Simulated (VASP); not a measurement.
Set up this calculation in VASP 6.6.1, as the native input.

```
Task                   : single point
Functional             : PBE
Dispersion             : D3(BJ)
Potentials or basis    : VASP PAW PBE potentials, release 64 (Ca_sv)
Cutoff                 : 500 eV
k mesh                 : 12 × 12 × 4
Occupations            : gaussian, width 0.1 eV
Spin                   : no spin polarisation
Dipole correction      : no
Further INCAR settings : ALGO = Normal; EDIFF = 1e-06; NBANDS = 28
```

The structure of Ca lies in POSCAR:

```
Ca
1.0
    3.8378967846      0.0000000000      0.0000000000
   -1.9189483923      3.3237161125      0.0000000000
    0.0000000000      0.0000000000     12.6200388323
Ca
4
Direct
    0.0000000000      0.0000000000      0.0000000000
    0.3333333333      0.6666666667      0.7500000000
    0.0000000000      0.0000000000      0.5000000000
    0.6666666667      0.3333333333      0.2500000000
```

This isn't the form of Ca at room conditions, which is fcc.

One way to write it, as run:

INCAR

```
SYSTEM = Ca
PREC     = Accurate       ! precision mode
ENCUT    = 500            ! plane-wave cutoff, eV
EDIFF    = 1E-6           ! SCF threshold, eV
ISMEAR   = 0              ! smearing method
SIGMA    = 0.1            ! smearing width, eV
LREAL    = .False.        ! projectors in reciprocal space
LASPH    = .True.         ! aspherical terms in the spheres
NELM     = 120            ! most SCF steps
ALGO     = Normal         ! electronic algorithm
ISIF     = 2              ! what is computed and relaxed
LWAVE    = .False.        ! write WAVECAR
LCHARG   = .True.         ! write CHGCAR
GGA      = PE             ! functional
IVDW     = 12             ! dispersion correction
LELF     = .True.         ! ELF
LVHAR    = .True.       
NBANDS   = 28             ! bands
GGA_COMPAT= .False.
```

KPOINTS

```
Automatic mesh
0
Gamma
  12 12 4
  0 0 0
```

Potentials or basis: VASP PAW PBE potentials, release 64 (Ca_sv).

Launch:

```console
$ cat potpaw_PBE.64/Ca_sv/POTCAR > POTCAR
$ mpirun -np 1 vasp_std > vasp.out
```

Results of the run:

```yaml
Pressure: 0.0 GPa
Band_gap_on_the_k_mesh: zero (bands 20 and 21 overlap by 0.40 eV)
Dispersion_energy_per_atom: -0.241 eV
```

It took 3.7 min on 1 thread of Intel Xeon 8259CL (shared host), peak memory 0.37 GiB.
